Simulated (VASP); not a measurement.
# AlN (P6_3mc) in VASP: single point with r2SCAN

Aim: the single point of AlN with r2SCAN.

Program: VASP 6.6.1. These are calculated values, not measurements. Logs are shortened: lines on timing, memory, paths and dates and some standing lists are left out, and cuts for length are marked.

## 1. The cell of the first run

The structure is hexagonal, space group P6_3mc (No. 186). Conventional cell: a = 3.107 Å, b = 3.107 Å, c = 4.979 Å, α = 90.00°, β = 90.00°, γ = 120.00°. Within 2.5 Å of Al (site symmetry 3m) lie 4 N at 1.89 to 1.90 Å. N (site symmetry 3m) has 4 Al at 1.89 to 1.90 Å within 2.5 Å.

## 2. Single point, r2SCAN

The input, POSCAR:

```
AlN
1.0
    3.1066937622      0.0000000000      0.0000000000
   -1.5533468811      2.6904757198      0.0000000000
    0.0000000000      0.0000000000      4.9785915530
Al N
2 2
Direct
    0.3333333333      0.6666666667     -0.0032954729
    0.6666666667      0.3333333333      0.4967045271
    0.3333333333      0.6666666667      0.3782954729
    0.6666666667      0.3333333333      0.8782954729
```

The input, INCAR.step1:

```
SYSTEM = AlN
  ALGO = Normal
  EDIFF = 1E-5
  ENCUT = 660
  GGA = PE
  GGA_COMPAT = .FALSE.
  ISMEAR = 0
  LASPH = .TRUE.
  LCHARG = .FALSE.
  LREAL = .FALSE.
  LWAVE = .TRUE.
  NBANDS = 16
  NELM = 120
  PREC = Accurate
  SIGMA = 0.01
```

The input, INCAR.step2:

```
SYSTEM = AlN
  ALGO = Normal
  EDIFF = 1E-6
  ENCUT = 660
  GGA_COMPAT = .FALSE.
  ISIF = 2
  ISMEAR = 0
  ISTART = 1
  LASPH = .TRUE.
  LCHARG = .FALSE.
  LMIXTAU = .TRUE.
  LREAL = .FALSE.
  LWAVE = .FALSE.
  METAGGA = R2SCAN
  NBANDS = 16
  NELM = 120
  PREC = Accurate
  SIGMA = 0.01
```

The input, KPOINTS:

```
k-points
0
G
  6 6 2
  0 0 0
```

Potentials or basis: VASP PAW PBE potentials, release 64 (Al, N).

Launch:

```
$ cat potpaw_PBE.64/Al/POTCAR potpaw_PBE.64/N/POTCAR > POTCAR
$ cp INCAR.step1 INCAR
$ mpirun -np 1 vasp_std > vasp.out
$ cp INCAR.step2 INCAR
$ mpirun -np 1 vasp_std > vasp.out
```

OUTCAR:

```text
SYSTEM = AlN
   EDIFF = 1E-6
   ENCUT = 660
   ISIF = 2
   ISMEAR = 0
   ISTART = 1
   LASPH = .TRUE.
   LREAL = .FALSE.
   METAGGA = R2SCAN
   NELM = 120
   PREC = Accurate

 ion  position               nearest neighbor table
   1  0.333  0.667  0.997-   4 1.89   4 1.89   4 1.89   3 1.90   2 3.07   2 3.07   2 3.07   2 3.07
                             2 3.07   2 3.07
   2  0.667  0.333  0.497-   3 1.89   3 1.89   3 1.89   4 1.90   1 3.07   1 3.07   1 3.07   1 3.07
                             1 3.07   1 3.07
   3  0.333  0.667  0.378-   2 1.89   2 1.89   2 1.89   1 1.90
   4  0.667  0.333  0.878-   1 1.89   1 1.89   1 1.89   2 1.90

  LATTYP: Found a hexagonal cell.
 ALAT       =     3.1066937622
 C/A-ratio  =     1.6025369522

  Lattice vectors:

 A1 = (   3.1066937622,   0.0000000000,   0.0000000000)
 A2 = (  -1.5533468811,   2.6904757198,   0.0000000000)
 A3 = (   0.0000000000,   0.0000000000,   4.9785915530)

Analysis of symmetry for initial positions (statically):
=====================================================================
 Subroutine PRICEL returns:
 Original cell was already a primitive cell.

 Routine SETGRP: Setting up the symmetry group for a
 hexagonal supercell.

 Subroutine GETGRP returns: Found 12 space group operations
 (whereof  6 operations were pure point group operations)
 out of a pool of 24 trial point group operations.

The static configuration has the point symmetry C_3v.
 The point group associated with its full space group is C_6v.

Analysis of symmetry for dynamics (positions and initial velocities):
=====================================================================
 Subroutine PRICEL returns:
 Original cell was already a primitive cell.

 Routine SETGRP: Setting up the symmetry group for a
 hexagonal supercell.

 Subroutine GETGRP returns: Found 12 space group operations
 (whereof  6 operations were pure point group operations)
 out of a pool of 24 trial point group operations.

The dynamic configuration has the point symmetry C_3v.
 The point group associated with its full space group is C_6v.

 Subroutine INISYM returns: Found 12 space group operations
 (whereof  6 operations are pure point group operations),
 and found     1 'primitive' translations

----------------------------------------------------------------------------------------

                                     Primitive cell

  volume of cell :      41.6135

  direct lattice vectors                    reciprocal lattice vectors
     3.106693762  0.000000000  0.000000000     0.321885605  0.185840740  0.000000000
    -1.553346881  2.690475720  0.000000000     0.000000000  0.371681481  0.000000000
     0.000000000  0.000000000  4.978591553     0.000000000  0.000000000  0.200860020

  length of vectors
     3.106693762  3.106693762  4.978591553     0.371681481  0.371681481  0.200860020

  position of ions in fractional coordinates (direct lattice)
     0.333333333  0.666666667  0.996704527
     0.666666667  0.333333333  0.496704527
     0.333333333  0.666666667  0.378295473
     0.666666667  0.333333333  0.878295473

  ion indices of the primitive-cell ions
   primitive index   ion index
                 1           1
                 2           2
                 3           3
                 4           4

----------------------------------------------------------------------------------------

 KPOINTS: k-points

Automatic generation of k-mesh.
 Grid dimensions read from file:
 generate k-points for:    6    6    2

 Generating k-lattice:

  Cartesian coordinates                     Fractional coordinates (reciprocal lattice)
     0.053647601  0.030973457  0.000000000     0.166666667  0.000000000  0.000000000
     0.000000000  0.061946913  0.000000000     0.000000000  0.166666667  0.000000000
     0.000000000  0.000000000  0.100430010     0.000000000  0.000000000  0.500000000

  Length of vectors
     0.061946913  0.061946913  0.100430010

  Shift w.r.t. Gamma in fractional coordinates (k-lattice)
     0.000000000  0.000000000  0.000000000

 Subroutine IBZKPT returns following result:
 ===========================================

 Found     14 irreducible k-points:

 Following reciprocal coordinates:
            Coordinates               Weight
  0.000000  0.000000  0.000000      1.000000
  0.166667  0.000000  0.000000      6.000000
  0.333333  0.000000  0.000000      6.000000
  0.500000  0.000000  0.000000      3.000000
  0.166667  0.166667  0.000000      6.000000
  0.333333  0.166667  0.000000     12.000000
  0.333333  0.333333  0.000000      2.000000
  0.000000  0.000000  0.500000      1.000000
  0.166667  0.000000  0.500000      6.000000
  0.333333  0.000000  0.500000      6.000000
  0.500000  0.000000  0.500000      3.000000
  0.166667  0.166667  0.500000      6.000000
  0.333333  0.166667  0.500000     12.000000
  0.333333  0.333333  0.500000      2.000000
   k-points           NKPTS =     14   k-points in BZ     NKDIM =     14   number of bands    NBANDS=     16
   number of dos      NEDOS =    301   number of ions     NIONS =      4
   total plane-waves  NPLWV =  32928
   dimension x,y,z NGX =    28 NGY =   28 NGZ =   42
   dimension x,y,z NGXF=    56 NGYF=   56 NGZF=   84
   ions per type =               2   2
   NGX,Y,Z   is equivalent  to a cutoff of  14.98, 14.98, 14.02 a.u.
   NGXF,Y,Z  is equivalent  to a cutoff of  29.97, 29.97, 28.05 a.u.
 SYSTEM =  AlN
   PREC   = accura    normal or accurate (medium, high low for compatibility)
   ISTART =      1    job   : 0-new  1-cont  2-samecut
   ICHARG =      0    charge: 1-file 2-atom 10-const
   ISPIN  =      1    spin polarized calculation?
   LNONCOLLINEAR =      F non collinear calculations
   LSORBIT =      F    spin-orbit coupling
   LASPH  =      T    aspherical Exc in radial PAW
   ENCUT  =  660.0 eV  48.51 Ry    6.96 a.u.   6.51  6.51 10.43*2*pi/ulx,y,z
   NELM   =    120;   NELMIN=  2; NELMDL=  0     # of ELM steps
   EDIFF  = 0.1E-05   stopping-criterion for ELM
   LREAL  =      F    real-space projection
   EDIFFG = 0.1E-04   stopping-criterion for IOM
   NSW    =      0    number of steps for IOM
   IBRION =     -1    ionic relax: 0-MD 1-quasi-New 2-CG
   NFREE  =      0    steps in history (QN), initial steepest desc. (CG)
   ISIF   =      2    stress and relaxation
   ISYM   =      2    0-nonsym 1-usesym 2-fastsym
   POTIM  = 0.5000    time-step for ionic-motion
   TEBEG  =    0.0;   TEEND  =   0.0 temperature during run
   PSTRESS=    0.0 pullay stress
   NELECT =      16.0000    total number of electrons
   NUPDOWN=      -1.0000    fix difference up-down
   EMIN   =  10.00;   EMAX   =-10.00  energy-range for DOS
   EFERMI =   0.00;   METHOD = LEGACY
   ISMEAR =     0;   SIGMA  =   0.01  broadening in eV -4-tet -1-fermi 0-gaus
   EFERMI_NEDOS =   21; number of points for ismear=-14 and -15
   IALGO  =     38    algorithm
   IMIX   =      4    mixing-type and parameters
     AMIX     =   0.40;   BMIX     =  1.00
     AMIX_MAG =   1.60;   BMIX_MAG =  1.00
  volume/ion in A,a.u.               =      10.40        70.21
  Fermi-wavevector in a.u.,A,eV,Ry     =   1.190429  2.249585 19.281103  1.417121
  Thomas-Fermi vector in A             =   2.326514
   LORBIT       =      0    0 simple, 1 ext, 2 COOP (PROOUT), +10 PAW based schemes
   METAGGA = R2SCAN    functional components
   LHFCALC =     F    Hartree Fock is set to
   AEXX    =    0.0000 exact exchange contribution
   IVDW    =     0    specifies the selected vdW correction
   LEPSILON=     F    determine dielectric tensor
   LRPA    =     F    only Hartree local field effects (RPA)
 non-spin polarized calculation
 Gauss-broadening in eV      SIGMA  =   0.01
  energy-cutoff  :      660.00
  volume of cell :       41.61
 maximum number of plane-waves:      1641
 NGX is ok and might be reduce to    28
   NGX = 13   NGY = 13   NGZ = 21

 number of electron      16.0000001 magnetization

 Free energy of the ion-electron system (eV)
  ---------------------------------------------------
  ext. energy  EPLUGINS =         0.00000000
  ---------------------------------------------------
  free energy    TOTEN  =       -38.45307140 eV

  energy without entropy =      -38.45307140  energy(sigma->0) =      -38.45307140

 E-fermi :   5.9954     XC(G=0): -11.4166

 val. band max:        5.9183873435   @ k =   0.0000   0.0000   0.0000
 cond. band min:      10.8380931415   @ k =   0.0000   0.0000   0.0000
 fundamental gap:      4.9197057980
 Fermi energy:         5.9954333535

 k-point     1 :       0.0000    0.0000    0.0000
  band No.  band energies     occupation
      1     -10.0627      2.00000
      2      -7.9408      2.00000
      3      -0.1512      2.00000
      4       5.0340      2.00000
      5       5.0340      2.00000
      6       5.6945      2.00000
[... 8 lines left out ...]
     15      20.0416      0.00000
     16      20.0416      0.00000

 k-point     2 :       0.1667    0.0000    0.0000
  band No.  band energies     occupation
      1      -9.7139      2.00000
      2      -7.7544      2.00000
      3       0.2740      2.00000
      4       3.6156      2.00000
      5       4.4120      2.00000
      6       4.6348      2.00000
[... 8 lines left out ...]
     15      19.2984      0.00000
     16      19.5740      0.00000

 k-point     3 :       0.3333    0.0000    0.0000
  band No.  band energies     occupation
      1      -8.8218      2.00000
      2      -7.4264      2.00000
      3       1.3719      2.00000
      4       1.4374      2.00000
      5       2.5510      2.00000
      6       4.0326      2.00000
[... 8 lines left out ...]
     15      19.0589      0.00000
     16      21.4254      0.00000
[... 172 lines left out ...]
 k-point    13 :       0.3333    0.1667    0.5000
  band No.  band energies     occupation
      1      -7.7655      2.00000
      2      -7.7655      2.00000
      3       0.7047      2.00000
      4       0.7047      2.00000
      5       3.2539      2.00000
      6       3.2539      2.00000
[... 8 lines left out ...]
     15      20.4300      0.00000
     16      20.4300      0.00000

 k-point    14 :       0.3333    0.3333    0.5000
  band No.  band energies     occupation
      1      -7.5483      2.00000
      2      -7.5483      2.00000
      3       1.0480      2.00000
      4       1.0480      2.00000
      5       1.9977      2.00000
      6       1.9977      2.00000
[... 8 lines left out ...]
     15      20.6805      0.00000
     16      20.6805      0.00000

------------------------ aborting loop because EDIFF is reached ----------------------------------------

  FORCE on cell =-STRESS in cart. coord.  units (eV):
  Direction    XX          YY          ZZ          XY          YZ          ZX
  --------------------------------------------------------------------------------------
  -------------------------------------------------------------------------------------
  Total       -0.1005994     -0.1005994     -0.0982621      0.0000000      0.0000000      0.0000000
  in kB       -3.8732181     -3.8732181     -3.7832269      0.0000000      0.0000000      0.0000000
  external PRESSURE =      -3.8432210 kB  Pullay stress =       0.0000000 kB

 VOLUME and BASIS-vectors are now :
 -----------------------------------------------------------------------------
  energy-cutoff  :      660.00
  volume of cell :       41.61
      direct lattice vectors                 reciprocal lattice vectors
     3.106693762  0.000000000  0.000000000     0.321885605  0.185840740  0.000000000
    -1.553346881  2.690475720  0.000000000     0.000000000  0.371681481  0.000000000
     0.000000000  0.000000000  4.978591553     0.000000000  0.000000000  0.200860020

 POSITION                                       TOTAL-FORCE (eV/Angst)
 -----------------------------------------------------------------------------------
     -0.00000      1.79365      4.96218         0.000000      0.000000      0.000252
      1.55335      0.89683      2.47289        -0.000000     -0.000000      0.000252
     -0.00000      1.79365      1.88338        -0.000000     -0.000000     -0.000252
      1.55335      0.89683      4.37267        -0.000000      0.000000     -0.000252
 -----------------------------------------------------------------------------------
    total drift:                               -0.000000      0.000000      0.020956

  FREE ENERGIE OF THE ION-ELECTRON SYSTEM (eV)
  ---------------------------------------------------
  free  energy   TOTEN  =       -38.4530714009 eV

  energy  without entropy=      -38.4530714009  energy(sigma->0) =      -38.45307140
```

It took 97 s on 1 thread of Intel Xeon 8259CL, shared host; peak memory 0.18 GiB.

What came out:

```yaml
Free_energy: -38.4531 eV
Pressure: -0.4 GPa
Band_gap_on_the_k_mesh: 4.92 eV, direct
```

Caveat: the k points lie up to 0.63 Å⁻¹ apart; the PAW data sets were made with another functional, which shifts forces and pressure a little. r2SCAN opens gaps a little over a GGA but as a rule still falls short of measured ones.
